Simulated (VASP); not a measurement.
Wanted: the native input for a VASP 6.6.1 run.

* Task: electric field gradients
* Functional: PBE
* Potentials or basis: VASP PAW PBE potentials, release 64 (Hf_pv, O)
* Cutoff: 520 eV
* k mesh: 9 × 9 × 9
* Occupations: fermi-dirac, width 0.01 eV
* Spin: no spin polarisation
* Dipole correction: no
* Further INCAR settings: ALGO = Normal; EDIFF = 1e-08; NBANDS = 18

The structure of HfO2 lies in POSCAR:

```
HfO2
1.0
    0.0000000000      2.5830750000      2.5575000000
    2.5830750000      0.0000000000      2.5575000000
    2.5830750000      2.5830750000      0.0000000000
Hf O
1 2
Direct
    0.0000000000      0.0000000000      0.0000000000
    0.2500000000      0.2500000000      0.2500000000
    0.7500000000      0.7500000000      0.7500000000
```

This cell differs from its parent crystal: equal xx and yy strain of +1 %.

The input as run:

INCAR

```
SYSTEM = HfO2
ALGO     = Normal         ! electronic algorithm
EDIFF    = 1E-8           ! SCF threshold, eV
ENCUT    = 520            ! plane-wave cutoff, eV
GGA      = PE             ! functional
GGA_COMPAT= .FALSE.      
ISIF     = 2              ! what is computed and relaxed
ISMEAR   = -1             ! smearing method
LASPH    = .TRUE.         ! aspherical terms in the spheres
LCHARG   = .FALSE.        ! write CHGCAR
LEFG     = .TRUE.       
LREAL    = .FALSE.        ! projectors in reciprocal space
LWAVE    = .FALSE.        ! write WAVECAR
NBANDS   = 18             ! bands
NELM     = 120            ! most SCF steps
PREC     = Accurate       ! precision mode
SIGMA    = 0.01           ! smearing width, eV
```

KPOINTS

```
k-points
0
G
  9 9 9
  0 0 0
```

Potentials or basis: VASP PAW PBE potentials, release 64 (Hf_pv, O).

The run is started by

```console
$ cat potpaw_PBE.64/Hf_pv/POTCAR potpaw_PBE.64/O/POTCAR > POTCAR
$ mpirun -np 1 vasp_std > vasp.out
```

Results of the run:

```
Pressure                                : -10.3 GPa
Band gap on the k mesh                  : 3.70 eV (least direct gap 3.81 eV)
Largest electric field gradient by atom : Hf +9.2; O -3.5 V/Å²
```

Caveat: the cell differs from its parent crystal (equal xx and yy strain of +1 %); the cell stands under tension; without QUAD_EFG the Cq values of the log hold for a quadrupole moment of 1 mb, not for the nuclei; spin-orbit coupling is left out, which moves the levels of the heavy elements.

It took 46 s on 1 thread of Intel(R) Xeon(R) Platinum 8259CL CPU @ 2.50GHz (Skylake/Cascade Lake), with other jobs on the host, peak memory 0.18 GiB.
